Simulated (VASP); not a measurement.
# Al30Si (a cell with a defect) in VASP: further runs

Al30Si (a cell with a defect) is run at these levels: PBE; tasks: single point, relaxation of the atoms.

All numbers are computed with VASP 6.6.1; they aren't measurements. Logs are shortened: lines on timing, memory, paths and dates and some standing lists are left out, and cuts for length are marked.

## Step 1: The cell of the first run

The cell holds a defect, 31 atoms: a = 8.100 Å, b = 8.100 Å, c = 8.100 Å, α = 90.00°, β = 90.00°, γ = 90.00°.

## Step 2: Single point, PBE

File INCAR:

```
PREC = Accurate ; ENCUT = 520
EDIFF = 1E-6 ; ISMEAR = -1
SIGMA = 0.15 ; LREAL = Auto
LASPH = T ; NELM = 60
ALGO = Normal ; ISIF = 2
LWAVE = F ; LCHARG = F
GGA = PE ; NBANDS = 68
```

File KPOINTS:

```
regular mesh
0
Gamma
  2 2 2
```

File POSCAR:

```
Al30Si
1.0
    8.1000000000      0.0000000000      0.0000000000
    0.0000000000      8.1000000000      0.0000000000
    0.0000000000      0.0000000000      8.1000000000
Si Al
1 30
Direct
    0.2731735802      0.0003013580     -0.2185049383
    0.7509677778      0.2486060494     -0.0018682716
    0.7500634568      0.0000261728      0.2502722222
    0.0044930864     -0.0000638272     -0.0049504938
    0.2497288889      0.2542537037      0.0011141975
    0.4991776543      0.5000822222     -0.0021166667
    0.7509034568      0.7514279012     -0.0018976543
    0.2507492593      0.0000134568      0.2497383951
    0.4991422222      0.2501322222      0.2503396296
    0.7503088889      0.4999993827      0.2489185185
    0.4946982716      0.0000096296      0.5041365432
    0.7499274074      0.2509762963      0.5005669136
    0.7523502469      0.0000518519      0.7482558025
   -0.0005586420      0.4999153086     -0.0015512346
    0.2495312346      0.7457038272      0.0010551852
    0.0008816049      0.2499070370      0.2498508642
    0.2469632099      0.4999850617      0.2554182716
    0.4991334568      0.7499632099      0.2502040741
    0.0045820988     -0.0000666667      0.5030318519
    0.2474033333      0.2474243210      0.5036435802
    0.4990818519      0.5000245679      0.5009322222
    0.7498288889      0.7490100000      0.5005369136
    0.4991066667      0.2496001235      0.7509109877
    0.7531112346      0.5000458025      0.7468771605
    0.0007437037      0.7499692593      0.2498609877
   -0.0000520988      0.4999202469      0.4998423457
    0.2473743210      0.7524464198      0.5035809877
    0.0045043210      0.2483624691      0.7465793827
    0.2486240741      0.5000285185      0.7478377778
    0.4988828395      0.7506218519      0.7509825926
    0.0044701235      0.7515293827      0.7465251852
```

Potentials or basis: VASP PAW PBE potentials, release 64 (Si, Al).

The run is started by

```console
$ cat potpaw_PBE.64/Si/POTCAR potpaw_PBE.64/Al/POTCAR > POTCAR
$ mpirun -np 1 vasp_std > vasp.out
```

OUTCAR:

```text
PREC = Accurate
   ENCUT = 520
   EDIFF = 1E-6
   ISMEAR = -1
   LREAL = Auto
   LASPH = T
   NELM = 60
   ISIF = 2
   GGA = PE

 ion  position               nearest neighbor table
   1  0.273  0.000  0.781-   5 2.73  15 2.73  23 2.74  30 2.74   4 2.78  11 2.88  28 2.98  31 2.98
                            20 3.02  27 3.02  19 3.13
   2  0.751  0.249  0.998-  13 2.85  23 2.86  14 2.86   3 2.87  16 2.87  10 2.88   4 2.88  24 2.88
                             6 2.88   9 2.89  28 2.89
   3  0.750  0.000  0.250-  16 2.87   2 2.87  25 2.87   7 2.87  18 2.87   9 2.87  12 2.87  22 2.87
                            19 2.91  11 2.92   4 2.92
   4  0.004  1.000  0.995-   1 2.78  28 2.85  31 2.85  13 2.86  15 2.86   5 2.86   8 2.87   7 2.88
                             2 2.88  16 2.89  25 2.89   3 2.92
   5  0.250  0.254  0.001-   1 2.73   6 2.84  14 2.84  16 2.85   9 2.86  29 2.86  23 2.86   4 2.86
                            28 2.86  17 2.86   8 2.88
   6  0.499  0.500  0.998-  15 2.84   5 2.84  30 2.85  23 2.85  29 2.87  10 2.88  18 2.88   9 2.88
                             7 2.88   2 2.88  24 2.89  17 2.92
   7  0.751  0.751  0.998-  13 2.86  30 2.86  14 2.86   3 2.87  25 2.87   4 2.88  10 2.88  24 2.88
                             6 2.88  18 2.89  31 2.89
   8  0.251  0.000  0.250-  18 2.85  11 2.85   9 2.86  19 2.86  16 2.86  25 2.86   4 2.87  20 2.87
                            27 2.87   5 2.88  15 2.88
   9  0.499  0.250  0.250-   8 2.86   5 2.86  21 2.87  12 2.87   3 2.87  10 2.87  17 2.88   6 2.88
                            11 2.89   2 2.89  20 2.89
  10  0.750  0.500  0.249-  14 2.86  25 2.87  26 2.87  22 2.87  16 2.87  12 2.87   9 2.87  18 2.87
                             6 2.88   2 2.88   7 2.88  21 2.88
  11  0.495  0.000  0.504-  20 2.83  27 2.83  30 2.84  23 2.84   8 2.85  13 2.87   1 2.88   9 2.89
                            18 2.89  22 2.90  12 2.90   3 2.92
[... 23 lines left out ...]
                            12 2.87  13 2.88  24 2.89
  24  0.753  0.500  0.747-  26 2.83  22 2.84  12 2.84  14 2.85  21 2.86   7 2.88   2 2.88  31 2.88
                            28 2.88  23 2.89  30 2.89   6 2.89
  25  0.001  0.750  0.250-  17 2.84  15 2.85  26 2.86   8 2.86  10 2.87  27 2.87   3 2.87  14 2.87
                            22 2.87   7 2.87  19 2.88   4 2.89
  26  1.000  0.500  0.500-  17 2.81  24 2.83  29 2.84  31 2.85  28 2.85  12 2.86  22 2.86  20 2.86
                            16 2.86  27 2.86  25 2.86  10 2.87
  27  0.247  0.752  0.504-  31 2.78  19 2.81  11 2.83  29 2.85  30 2.86  26 2.86  25 2.87  17 2.87
                             8 2.87  21 2.89  18 2.89   1 3.02
  28  0.005  0.248  0.747-  20 2.78  19 2.82  29 2.84   4 2.85  26 2.85   5 2.86  13 2.87  12 2.87
                            24 2.88  14 2.88   2 2.89   1 2.98
  29  0.249  0.500  0.748-  31 2.84  28 2.84  26 2.84  27 2.85  20 2.85  21 2.85  15 2.86   5 2.86
                            14 2.86   6 2.87  30 2.87  23 2.87
  30  0.499  0.751  0.751-   1 2.74  11 2.84   6 2.85  27 2.86   7 2.86  15 2.86  21 2.87  29 2.87
                            22 2.87  13 2.88  24 2.89
  31  0.004  0.752  0.747-  27 2.78  19 2.82  29 2.84   4 2.85  26 2.85  15 2.86  13 2.87  22 2.87
                            24 2.88  14 2.88   7 2.89   1 2.98

  LATTYP: Found a simple cubic cell.
 ALAT       =     8.1000000000

  Lattice vectors:

 A1 = (   8.1000000000,   0.0000000000,   0.0000000000)
 A2 = (   0.0000000000,   8.1000000000,   0.0000000000)
 A3 = (   0.0000000000,   0.0000000000,   8.1000000000)

Analysis of symmetry for initial positions (statically):
=====================================================================
 Subroutine PRICEL returns:
 Original cell was already a primitive cell.

 Routine SETGRP: Setting up the symmetry group for a
 simple cubic supercell.

 Subroutine GETGRP returns: Found  1 space group operations
 (whereof  1 operations were pure point group operations)
 out of a pool of 48 trial point group operations.

The static configuration has the point symmetry C_1 .

Analysis of symmetry for dynamics (positions and initial velocities):
=====================================================================
 Subroutine PRICEL returns:
 Original cell was already a primitive cell.

 Routine SETGRP: Setting up the symmetry group for a
 simple cubic supercell.

 Subroutine GETGRP returns: Found  1 space group operations
 (whereof  1 operations were pure point group operations)
 out of a pool of 48 trial point group operations.

The dynamic configuration has the point symmetry C_1 .

 Subroutine INISYM returns: Found  1 space group operations
 (whereof  1 operations are pure point group operations),
 and found     1 'primitive' translations

----------------------------------------------------------------------------------------

                                     Primitive cell

  volume of cell :     531.4410

  direct lattice vectors                    reciprocal lattice vectors
     8.100000000  0.000000000  0.000000000     0.123456790  0.000000000  0.000000000
     0.000000000  8.100000000  0.000000000     0.000000000  0.123456790  0.000000000
     0.000000000  0.000000000  8.100000000     0.000000000  0.000000000  0.123456790

  length of vectors
     8.100000000  8.100000000  8.100000000     0.123456790  0.123456790  0.123456790

  position of ions in fractional coordinates (direct lattice)
     0.273173580  0.000301358  0.781495062
     0.750967778  0.248606049  0.998131728
     0.750063457  0.000026173  0.250272222
     0.004493086  0.999936173  0.995049506
     0.249728889  0.254253704  0.001114198
     0.499177654  0.500082222  0.997883333
[... 23 lines left out ...]
     0.498882839  0.750621852  0.750982593
     0.004470123  0.751529383  0.746525185

  ion indices of the primitive-cell ions
   primitive index   ion index
                 1           1
                 2           2
                 3           3
                 4           4
                 5           5
                 6           6
[... 23 lines left out ...]
                30          30
                31          31

----------------------------------------------------------------------------------------

 KPOINTS: regular mesh

Automatic generation of k-mesh.
 Grid dimensions read from file:
 generate k-points for:    2    2    2

 Generating k-lattice:

  Cartesian coordinates                     Fractional coordinates (reciprocal lattice)
     0.061728395  0.000000000  0.000000000     0.500000000  0.000000000  0.000000000
     0.000000000  0.061728395  0.000000000     0.000000000  0.500000000  0.000000000
     0.000000000  0.000000000  0.061728395     0.000000000  0.000000000  0.500000000

  Length of vectors
     0.061728395  0.061728395  0.061728395

  Shift w.r.t. Gamma in fractional coordinates (k-lattice)
     0.000000000  0.000000000  0.000000000

 Subroutine IBZKPT returns following result:
 ===========================================

 Found      8 irreducible k-points:

 Following reciprocal coordinates:
            Coordinates               Weight
  0.000000  0.000000  0.000000      1.000000
  0.500000  0.000000  0.000000      1.000000
  0.000000  0.500000  0.000000      1.000000
  0.000000  0.000000  0.500000      1.000000
  0.500000  0.500000  0.000000      1.000000
  0.000000  0.500000  0.500000      1.000000
  0.500000  0.000000  0.500000      1.000000
  0.500000  0.500000  0.500000      1.000000
   k-points           NKPTS =      8   k-points in BZ     NKDIM =      8   number of bands    NBANDS=     68
   number of dos      NEDOS =    301   number of ions     NIONS =     31
   total plane-waves  NPLWV = 216000
   dimension x,y,z NGX =    60 NGY =   60 NGZ =   60
   dimension x,y,z NGXF=   120 NGYF=  120 NGZF=  120
   ions per type =               1  30
   NGX,Y,Z   is equivalent  to a cutoff of  12.31, 12.31, 12.31 a.u.
   NGXF,Y,Z  is equivalent  to a cutoff of  24.63, 24.63, 24.63 a.u.
 SYSTEM =  unknown system
   PREC   = accura    normal or accurate (medium, high low for compatibility)
   ISTART =      0    job   : 0-new  1-cont  2-samecut
   ICHARG =      2    charge: 1-file 2-atom 10-const
   ISPIN  =      1    spin polarized calculation?
   LNONCOLLINEAR =      F non collinear calculations
   LSORBIT =      F    spin-orbit coupling
   LASPH  =      T    aspherical Exc in radial PAW
   ENCUT  =  520.0 eV  38.22 Ry    6.18 a.u.  15.06 15.06 15.06*2*pi/ulx,y,z
   NELM   =     60;   NELMIN=  2; NELMDL= -5     # of ELM steps
   EDIFF  = 0.1E-05   stopping-criterion for ELM
   LREAL  =      T    real-space projection
   EDIFFG = 0.1E-04   stopping-criterion for IOM
   NSW    =      0    number of steps for IOM
   IBRION =     -1    ionic relax: 0-MD 1-quasi-New 2-CG
   NFREE  =      0    steps in history (QN), initial steepest desc. (CG)
   ISIF   =      2    stress and relaxation
   ISYM   =      2    0-nonsym 1-usesym 2-fastsym
   POTIM  = 0.5000    time-step for ionic-motion
   TEBEG  =    0.0;   TEEND  =   0.0 temperature during run
   PSTRESS=    0.0 pullay stress
   NELECT =      94.0000    total number of electrons
   NUPDOWN=      -1.0000    fix difference up-down
   EMIN   =  10.00;   EMAX   =-10.00  energy-range for DOS
   EFERMI =   0.00;   METHOD = LEGACY
   ISMEAR =    -1;   SIGMA  =   0.15  broadening in eV -4-tet -1-fermi 0-gaus
   EFERMI_NEDOS =   21; number of points for ismear=-14 and -15
   IALGO  =     38    algorithm
   IMIX   =      4    mixing-type and parameters
     AMIX     =   0.40;   BMIX     =  1.00
     AMIX_MAG =   1.60;   BMIX_MAG =  1.00
  volume/ion in A,a.u.               =      17.14       115.69
  Fermi-wavevector in a.u.,A,eV,Ry     =   0.918965  1.736593 11.490081  0.844497
  Thomas-Fermi vector in A             =   2.044106
   LORBIT       =      0    0 simple, 1 ext, 2 COOP (PROOUT), +10 PAW based schemes
   GGA     = PE    functional components
   LHFCALC =     F    Hartree Fock is set to
   AEXX    =    0.0000 exact exchange contribution
   IVDW    =     0    specifies the selected vdW correction
   LEPSILON=     F    determine dielectric tensor
   LRPA    =     F    only Hartree local field effects (RPA)
 non-spin polarized calculation
  energy-cutoff  :      520.00
  volume of cell :      531.44
 maximum number of plane-waves:     14400
   NGX = 31   NGY = 31   NGZ = 31

 number of electron      94.0000000 magnetization

 Free energy of the ion-electron system (eV)
  ---------------------------------------------------
  ext. energy  EPLUGINS =         0.00000000
  ---------------------------------------------------
  free energy    TOTEN  =      -116.79931871 eV

  energy without entropy =     -115.71567018  energy(sigma->0) =     -116.25749445

 E-fermi :   7.3409     XC(G=0): -10.0419

 val. band max:        7.3404881832   @ k =   0.5000   0.0000   0.0000
 cond. band min:       7.3450048769   @ k =   0.0000   0.5000   0.0000
 fundamental gap:      0.0045166937
 Fermi energy:         7.3409052824

 k-point     1 :       0.0000    0.0000    0.0000
  band No.  band energies     occupation
      1      -3.4610      2.00000
      2      -1.7092      2.00000
      3      -1.2452      2.00000
      4      -1.1914      2.00000
      5      -1.1832      2.00000
      6      -1.1455      2.00000
[... 485 lines left out ...]
     58      10.6613      0.00000
     59      10.7138      0.00000
 [bands above 59 left out]

------------------------ aborting loop because EDIFF is reached ----------------------------------------

  FORCE on cell =-STRESS in cart. coord.  units (eV):
  Direction    XX          YY          ZZ          XY          YZ          ZX
  --------------------------------------------------------------------------------------
  -------------------------------------------------------------------------------------
  Total       -3.6802330     -4.8275963     -3.8705484      0.0075454      0.0074138     -0.1333640
  in kB      -11.0950903    -14.5541375    -11.6688493      0.0227477      0.0223509     -0.4020630
  external PRESSURE =     -12.4393590 kB  Pullay stress =       0.0000000 kB

 VOLUME and BASIS-vectors are now :
 -----------------------------------------------------------------------------
  energy-cutoff  :      520.00
  volume of cell :      531.44
      direct lattice vectors                 reciprocal lattice vectors
     8.100000000  0.000000000  0.000000000     0.123456790  0.000000000  0.000000000
     0.000000000  8.100000000  0.000000000     0.000000000  0.123456790  0.000000000
     0.000000000  0.000000000  8.100000000     0.000000000  0.000000000  0.123456790

 POSITION                                       TOTAL-FORCE (eV/Angst)
 -----------------------------------------------------------------------------------
      2.21271      0.00244      6.33011        -0.275102     -0.003281     -0.373525
      6.08284      2.01371      8.08487         0.010241     -0.000990     -0.004280
      6.07551      0.00021      2.02720         0.018990      0.000011      0.026821
      0.03639      8.09948      8.05990        -0.010965     -0.000160      0.040225
      2.02280      2.05945      0.00902         0.020519     -0.077881     -0.023625
      4.04334      4.05067      8.08285        -0.003814     -0.001224     -0.000761
[... 23 lines left out ...]
      4.04095      6.08004      6.08296        -0.009252      0.036290      0.015924
      0.03621      6.08739      6.04685         0.008839      0.010114      0.014236
 -----------------------------------------------------------------------------------
    total drift:                               -0.010652     -0.000457     -0.016142

  FREE ENERGIE OF THE ION-ELECTRON SYSTEM (eV)
  ---------------------------------------------------
  free  energy   TOTEN  =      -116.7993187141 eV

  energy  without entropy=     -115.7156701806  energy(sigma->0) =     -116.25749445
```

Run time: 5.3 min. Hardware: 1 thread of Intel Xeon 8481C, shared host; peak memory 0.56 GiB.

Results:

```
Free energy            : -116.7993 eV
Pressure               : -1.2 GPa
Largest force          : 0.464 eV/Å
Band gap on the k mesh : zero (bands 47 and 48 overlap by 0.92 eV)
```

Forces in eV/Å, atoms in the order of the input:
```
Si  -0.275 -0.003 -0.374
Al   0.010 -0.001 -0.004
Al   0.019  0.000  0.027
Al  -0.011  0.000  0.040
Al   0.021 -0.078 -0.024
Al  -0.004 -0.001 -0.001
Al   0.012  0.001 -0.005
Al  -0.018 -0.001  0.048
Al  -0.012 -0.012  0.017
Al   0.007 -0.001  0.000
Al   0.037 -0.001  0.000
Al   0.019 -0.004  0.020
Al   0.021 -0.002 -0.010
Al   0.033  0.001  0.000
Al   0.021  0.082 -0.024
Al   0.019  0.002  0.020
Al   0.004  0.000 -0.007
Al  -0.014  0.011  0.018
Al   0.021  0.000  0.039
Al   0.010  0.001  0.024
Al  -0.007  0.000  0.031
Al   0.019  0.005  0.022
Al  -0.012 -0.037  0.018
Al   0.013  0.001  0.011
Al   0.022 -0.003  0.019
Al   0.025  0.001  0.025
Al   0.010  0.001  0.023
Al   0.010 -0.008  0.014
Al   0.000 -0.002  0.004
Al  -0.009  0.036  0.016
Al   0.009  0.010  0.014
```

Stress tensor (GPa, compression positive):
```
-1.11  0.00 -0.04
 0.00 -1.46  0.00
-0.04  0.00 -1.17
```

Caveat: the k points lie up to 0.39 Å⁻¹ apart, too coarse for converged energies and pressures of a metal.

(Continued in part 2 of 2.)
